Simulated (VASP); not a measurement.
The system is CuI.

```xyz
2
Lattice="0.0000 3.0120 3.0120 3.0120 0.0000 3.0120 3.0120 3.0120 0.0000" Properties=species:S:1:pos:R:3 pbc="T T T"
Cu    1.5060    1.5060    1.5060
I     0.0000    0.0000    0.0000
```

Base run:

| Quantity | Value |
| --- | --- |
| Program | VASP 6.6.1 |
| Functional | PBE |
| Potentials or basis | VASP PAW PBE potentials, release 64 (Cu, I) |
| Cutoff | 520 eV |
| k mesh | 6 × 6 × 6 |
| Occupations | gaussian, width 0.01 eV |
| Spin | no spin polarisation |

Its results: band gap on the k mesh 1.19 eV; pressure 1.2 GPa.

The run is repeated on the same cell with these changes: functional from PBE to HSE06; k mesh from 6 × 6 × 6 to 4 × 4 × 4. What comes out?

Band gap on the k mesh 2.63 eV; pressure 1.5 GPa.

Several settings changed at once.

Caveats: some runs use coarse meshes; spin-orbit coupling is left out, which moves the levels of the heavy elements; the PAW data sets were made with another functional, which shifts forces and pressure a little (at least some runs).

Wall time of the runs with 2 atoms in the input: PBE single point, 18 s; HSE06 single point, 7.9 min. They ran on one MPI rank of Intel Xeon Platinum 8259CL (Skylake/Cascade Lake). Launch command: `mpirun -np 1 vasp_std > vasp.out`. This isn't a like-for-like benchmark. The hosts were shared with other jobs, which can slow a run.
